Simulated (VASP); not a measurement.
A run of VASP 6.6.1 is set up as follows.

INCAR

```
SYSTEM = PaTe
PREC     = Accurate       ! precision mode
ENCUT    = 500            ! plane-wave cutoff, eV
EDIFF    = 1E-6           ! SCF threshold, eV
ISMEAR   = 0              ! smearing method
SIGMA    = 0.05           ! smearing width, eV
LREAL    = .False.        ! projectors in reciprocal space
LASPH    = .True.         ! aspherical terms in the spheres
NELM     = 200            ! most SCF steps
ALGO     = Normal         ! electronic algorithm
ISIF     = 2              ! what is computed and relaxed
LWAVE    = .False.        ! write WAVECAR
LCHARG   = .True.         ! write CHGCAR
ISPIN    = 2              ! spin polarisation
MAGMOM   = 2 -2 0 0       ! initial moments
LORBIT   = 11             ! projections on sites
LMAXMIX  = 6              ! l up to which the mixer works
GGA      = PE             ! functional
LELF     = .True.         ! ELF
LVHAR    = .True.       
NBANDS   = 31             ! bands
GGA_COMPAT= .False.
```

KPOINTS

```
regular mesh
0
Gamma
  10 10 5
  0 0 0
```

Contents of POSCAR:

```
PaTe
1.0
    3.7364552282      0.0000000000      3.7364552282
    0.0000000000      3.7364552282      3.7364552282
    0.0000000000      0.0000000000      7.4729104564
Pa Te
2 2
Direct
    0.0000000000      0.0000000000      0.0000000000
    0.0000000000      0.0000000000      0.5000000000
    0.5000000000      0.5000000000      0.7500000000
    0.5000000000      0.5000000000      0.2500000000
```

Potentials or basis: VASP PAW PBE potentials, release 64 (Pa, Te).

The run is started by

```sh
$ cat potpaw_PBE.64/Pa/POTCAR potpaw_PBE.64/Te/POTCAR > POTCAR
$ mpirun -np 1 vasp_std > vasp.out
```

Predict the band gap on the k mesh.

zero (filled and empty bands overlap).

What does it give for the net moment?

0.00 μB per cell.

Caveat: spin-orbit coupling is left out, which moves the levels of the heavy elements.

Timing: the PBE single point behind this (4 atoms in its input) took 13 min of wall time on one MPI rank of Intel Xeon 8259CL. The host was shared with other jobs.
